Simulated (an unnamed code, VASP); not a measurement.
**SiO2: VASP beside the unnamed code**

```xyz
9
Lattice="5.0605 0.0000 0.0000 -2.5303 4.3825 0.0000 0.0000 0.0000 5.5414" Properties=species:S:1:pos:R:3 pbc="T T T"
Si   -1.2651    2.1913    1.8471
Si    1.2651    2.1913    3.6942
Si    2.5303    0.0000    0.0000
O     0.9468    3.4683    4.6178
O     2.5303    2.5541    2.7707
O     3.4770    0.9142    0.9236
O     1.5835    0.9142    4.6178
O     0.0000    1.8284    2.7707
O    -0.9468    3.4683    0.9236
```

Alike in both runs: task relaxation of cell and atoms; functional PBE; k mesh 6 × 6 × 4; occupations gaussian, width 0.02 eV; no spin polarisation.

|  | VASP | unnamed code |
| --- | --- | --- |
| version | VASP 6.6.1 | unnamed code |
| potentials or method | VASP PAW PBE potentials, release 64 (Si, O) | scalar-relativistic, plane waves, PAW |
| plane-wave cutoff (eV) | 600 | 420 |
| valence electrons in the cell | 48 | 48 |

The unnamed code gave:

```
gap on the k mesh at the Fermi level, each at its own relaxed structure (eV)  : 5.55
relaxed volume (Å³/atom)                                                      : 14.01
relaxed length of the cell vector where the two differ most in proportion (Å) : 5.105
```

**Question.** What did VASP give for the same quantities?

**Answer.** gap on the k mesh at the Fermi level, each at its own relaxed structure (eV): 5.56; relaxed volume (Å³/atom): 14.00; relaxed length of the cell vector where the two differ most in proportion (Å): 5.103.

Cost of the runs:

|  | VASP | unnamed code |
| --- | --- | --- |
| wall time | not given | 28 s |
| run on | 1 core | 2 threads |
| processor | Intel Xeon 8259CL | Intel Xeon Platinum 8259CL (Skylake/Cascade Lake) |
| launch command | `mpirun -np 1 vasp_std > vasp.out` | `dft run input.yaml --threads 2 --pin off --max-ram 5120MiB --backend cpu --events-out ev --progress --plain --runs-dir out` |

Each time is that of a single run on a host shared with other jobs, which can slow it. The unnamed code's time covers its whole relaxation, of 7 steps. The unnamed code was a development build. These times show the scale of the cost.
